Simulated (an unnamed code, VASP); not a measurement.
# Two plane-wave programs on ZrInS3

```
Zr In S
1.0
     4.43300    0.00000    0.00000
     0.00000    4.43300    0.00000
     0.00000    0.00000    6.42060
Zr In S
1 1 3
Direct
  0.00000 0.00000 0.22659
  0.50000 0.50000 0.64602
  0.50000 0.50000 0.02633
  0.00000 0.50000 0.43448
  0.50000 0.00000 0.43448
```

Change from the starting cell: species swapped into the NdBPt3 type (P4mm, No. 99).

Alike in both runs: functional PBE; k mesh 8 × 8 × 6; occupations gaussian, width 0.1 eV; collinear spin.

The unnamed code relaxed the structure, and its values are those at the end. VASP's run is a single point on that final structure, the one shown.

|  | VASP | unnamed code |
| --- | --- | --- |
| version | VASP 6.6.1 | unnamed code |
| potentials or method | VASP PAW PBE potentials, release 64 (Zr_sv, In_d, S) | scalar-relativistic, plane waves, PAW |
| plane-wave cutoff (eV) | 520 | 420 |
| valence electrons in the cell | 43 | 43 |

The unnamed code gave:

```
gap on the k mesh at the Fermi level (eV)                     : none
pressure (GPa)                                                : 0.0
rms of the force components (eV/Å)                            : 0.000
net moment per atom (μB)                                      : 0.16
size of the moment on the site where the two differ most (μB) : 0.40
```

Question: What did VASP give for the same quantities?

Answer: gap on the k mesh at the Fermi level (eV): none; pressure (GPa): 0.0; rms of the force components (eV/Å): 0.006; net moment per atom (μB): 0.17; size of the moment on the site where the two differ most (μB): 0.51.

Site moments also hang on the region over which each program counts them. A gap of «none» marks a metal or a gap that the smearing closes.

How long it took:

|  | unnamed code | VASP |
| --- | --- | --- |
| wall time | 182 s | not given |
| run on | 1 thread | 1 core |
| processor | AMD EPYC 9R45 (Zen 5) | Intel Xeon 8259CL |
| launch command | `dft run input.yaml --threads 1 --pin off --max-ram 2560MiB --backend cpu --events-out ev --progress --plain --runs-dir out` | `mpirun -np 1 vasp_std > vasp.out` |

Each time is that of a single run on a host shared with other jobs, which can slow it. The unnamed code's time covers its whole relaxation, of 8 steps. The unnamed code was a development build. These times show the scale of the cost.
